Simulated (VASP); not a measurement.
Wanted: the native input for a VASP 6.6.1 run.

```
Task                   : single point
Functional             : PBE
Potentials or basis    : VASP PAW PBE potentials, release 64 (Hf_pv, Ti_sv, O)
Cutoff                 : 600 eV
k mesh                 : 4 × 4 × 4
Occupations            : gaussian, width 0.02 eV
Spin                   : no spin polarisation
Dipole correction      : no
Further INCAR settings : ALGO = Normal; EDIFF = 1e-06; NBANDS = 44
```

The structure of Hf2TiO6 lies in POSCAR:

```
Hf2TiO6
1.0
    5.1612270598     -3.0575445865      0.0000000000
    5.1612270598      3.0575445865      0.0000000000
   -0.0356282276      0.0000000000      6.6380359705
Hf Ti O
2 1 6
Direct
    0.4978531781      0.9983309989      0.1715027666
    0.0016690011      0.5021468219      0.8284972334
    0.5003916664      0.4996083336      0.5000000000
    0.2086519165      0.2103554063      0.9993276843
    0.5648690848      0.2233397187      0.3461089910
    0.2311128018      0.5708525236      0.6630908542
    0.7766602813      0.4351309152      0.6538910090
    0.4291474764      0.7688871982      0.3369091458
    0.7896445937      0.7913480835      0.0006723157
```

The input as run:

INCAR

```
SYSTEM = Hf2TiO6
PREC = Accurate
ENCUT = 600
EDIFF = 1E-6
ISMEAR = 0
SIGMA = 0.02
LREAL = .FALSE.
LASPH = .TRUE.
NELM = 120
ALGO = Normal
ISIF = 2
LWAVE = .FALSE.
LCHARG = .FALSE.
GGA = PE
NBANDS = 44
GGA_COMPAT = .FALSE.
```

KPOINTS

```
regular mesh
0
G
  4 4 4
  0 0 0
```

Potentials or basis: VASP PAW PBE potentials, release 64 (Hf_pv, Ti_sv, O).

Run with:

```sh
$ cat potpaw_PBE.64/Hf_pv/POTCAR potpaw_PBE.64/Ti_sv/POTCAR potpaw_PBE.64/O/POTCAR > POTCAR
$ mpirun -np 1 vasp_std > vasp.out
```

Results of the run:

The pressure is -0.5 GPa, the largest force is 0.191 eV/Å and the band gap on the k mesh is 4.23 eV (least direct gap 4.35 eV).

Caveat: spin-orbit coupling is left out, which moves the levels of the heavy elements.

Run time: 8.4 min on 1 thread of Oxide Virtual Turin-like Processor (shared host), peak memory 0.45 GiB.
